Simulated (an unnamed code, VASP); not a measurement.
## Two plane-wave programs on W2Se3

```
W Se
1.0
     3.27061    0.00000    0.00000
    -1.63531    2.83243    0.00000
     0.00000    0.00000   45.58608
W Se
4 6
Direct
  0.33333 0.66667 0.16452
  0.66667 0.33333 0.30936
  0.33333 0.66667 0.69064
  0.66667 0.33333 0.83548
  0.66667 0.33333 0.20125
  0.33333 0.66667 0.27263
  0.33333 0.66667 0.34604
  0.66667 0.33333 0.65396
  0.66667 0.33333 0.72737
  0.33333 0.66667 0.79875
```

Alike in both runs: task relaxation of the atoms; functional PBEsol; k mesh 9 × 9 × 1; occupations gaussian, width 0.05 eV; no spin polarisation.

|  | VASP | unnamed code |
| --- | --- | --- |
| version | VASP 6.6.1 | unnamed code |
| potentials or method | VASP PAW PBE potentials, release 64 (W_sv, Se) | scalar-relativistic, plane waves, PAW |
| plane-wave cutoff (eV) | 520 | 420 |
| valence electrons in the cell | 92 | 152 |

|  | VASP | unnamed code | unnamed code less VASP |
| --- | --- | --- | --- |
| gap on the k mesh at the Fermi level, each at its own relaxed structure (eV) | 0.18 | 0.18 | -0.006 |

VASP's potentials were made for PBE, not for PBEsol. VASP's potentials hold 92 valence electrons a cell and the unnamed code's 152, so a difference there can come from the potentials and not from the codes.

Neither program's run includes spin-orbit coupling.

Cost of the runs:

|  | VASP | unnamed code |
| --- | --- | --- |
| wall time | not given | 238 s |
| run on | 4 cores (one MPI rank each) | 1 thread |
| processor | Intel Xeon Platinum 8259CL (Skylake/Cascade Lake) | Arm Neoverse V2 |
| launch command | `mpirun -np 4 vasp_std > vasp.out` | `dft run input.yaml --threads 1 --pin off --max-ram 2560MiB --backend cpu --events-out ev --progress --plain --runs-dir out` |

Each time is that of a single run on a shared host, so it is rough. The unnamed code's time covers its whole relaxation, of 5 steps. The unnamed code was a development build. These times show the scale of the cost.
